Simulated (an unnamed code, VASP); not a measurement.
GaSb3 in VASP and in the unnamed code

The input INCAR:

```
SYSTEM = GaSb3
ALGO = Normal
EDIFF = 1E-7
ENCUT = 520
GGA = PS
ISIF = 2
ISMEAR = 0
IVDW = 12
LASPH = .True.
LCHARG = .False.
LREAL = .False.
LWAVE = .False.
NBANDS = 22
NELM = 80
PREC = Accurate
SIGMA = 0.15
```

File KPOINTS:

```
k-points
0
Gamma
  10 10 10
  0 0 0
```

Contents of POSCAR:

```
GaSb3
1.0
    0.0000000000      3.5380821813      3.5857729617
    3.5380821813      0.0000000000      3.5857729617
    3.5380821813      3.5380821813      0.0000000000
Ga Sb
1 3
Direct
    0.0000000000      0.0000000000      0.0000000000
    0.2614340758      0.2385659242      0.2385659242
    0.7385659242      0.7614340758      0.7614340758
    0.5000000000      0.5000000000      0.5000000000
```

Input for the unnamed code:

```yaml
crystal:
  lattice:
    - [0.0, 3.5380821813, 3.5857729617]
    - [3.5380821813, 0.0, 3.5857729617]
    - [3.5380821813, 3.5380821813, 0.0]
  atoms:
    - { symbol: Ga, position: [0.0, 0.0, 0.0] }
    - { symbol: Sb, position: [0.2614340758, 0.2385659242, 0.2385659242] }
    - { symbol: Sb, position: [0.7385659242, 0.7614340758, 0.7614340758] }
    - { symbol: Sb, position: [0.5, 0.5, 0.5] }
basis:
  ecutwfc: 420
kpoints:
  mp_grid: { grid: [10, 10, 10] }
hamiltonian:
  xc: pbesol
  pseudopotentials: { kind: paw, paw: { folder: soft_1 } }
  dispersion: d3bj
scf:
  occupations: { method: gaussian, width: 0.15 }
output:
  forces: true
  stress: true
  eigenvalues: true
```

Change from the starting cell: mode 4 frozen in at -0.082 Å, equal normal strain along x and y -0.0133.

Alike in both runs: task single point; functional PBEsol; dispersion D3(BJ); k mesh 10 × 10 × 10; occupations gaussian, width 0.15 eV; no spin polarisation.

```csv
,VASP,unnamed code
version,VASP 6.6.1,unnamed code
potentials or method,"VASP PAW PBE potentials, release 64 (Ga_d, Sb)","scalar-relativistic, plane waves, PAW"
plane-wave cutoff (eV),520,420
valence electrons in the cell,28,58
```

```csv
,VASP,unnamed code,unnamed code less VASP
gap on the k mesh at the Fermi level (eV),none,none,-
pressure (GPa),2.5,2.4,-0.11
"traceless stress, the component that is largest in VASP (GPa)",-0.79,-0.76,+0.024
rms of the force components (eV/Å),0.167,0.164,-0.0032
```

VASP's potentials were made for PBE, not for PBEsol, and the unnamed code warns of the same on its side. Atom by atom the forces differ by 0.003 eV/Å (rms over components). A gap of «none» marks a metal or a gap that the smearing closes. VASP's potentials hold 28 valence electrons a cell and the unnamed code's 58, so a difference there can come from the potentials and not from the codes.

Spin-orbit coupling is off throughout.

How long it took:

|  | VASP | unnamed code |
| --- | --- | --- |
| wall time | not given | 48 s |
| run on | 1 core | 2 threads |
| processor | Intel Xeon 6975P-C (Granite Rapids) | Arm Neoverse N1 |
| launch command | `mpirun -np 1 vasp_std > vasp.out` | `dft run input.yaml --threads 2 --pin off --max-ram 4096MiB --backend cpu --events-out ev --progress --plain --runs-dir out` |

Each run was timed once on a shared host, so it is rough. A time includes anything else that the run computed. The unnamed code was a development build.
